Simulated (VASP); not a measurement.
Here is a VASP 6.6.1 calculation.

INCAR

```
PREC = Accurate
ENCUT = 500
EDIFF = 1E-6
ISMEAR = -1
SIGMA = 0.03
LREAL = False
LASPH = True
NELM = 120
ALGO = Normal
ISIF = 2
LWAVE = False
LCHARG = False
GGA = PE
NBANDS = 11
GGA_COMPAT = False
```

File KPOINTS:

```
regular mesh
0
Gamma
  3 3 3
```

Contents of POSCAR:

```
AlAs
1.0
    0.0000000000      2.8304000000      2.8304000000
    2.8304000000      0.0000000000      2.8304000000
    2.8304000000      2.8304000000      0.0000000000
As Al
1 1
Direct
    0.7500000000      0.7500000000      0.7500000000
    0.0000000000      0.0000000000      0.0000000000
```

Potentials or basis: VASP PAW PBE potentials, release 64 (As, Al).

Command:

```bash
$ cat potpaw_PBE.64/As/POTCAR potpaw_PBE.64/Al/POTCAR > POTCAR
$ mpirun -np 1 vasp_std > vasp.out
```

Question: What does it give for the band gap on the k mesh?

Answer: 1.93 eV (least direct gap 2.05 eV).

Question: Estimate the pressure.

Answer: 3.9 GPa.

Caveat: the k points lie up to 0.64 Å⁻¹ apart; an odd mesh through Γ misses points on the zone boundary, where band edges can lie.

The PBE single point behind this (2 atoms in its input) took 4.4 s on one MPI rank of Intel Xeon Platinum 8375C (Ice Lake). The host was shared, so the time is rough.
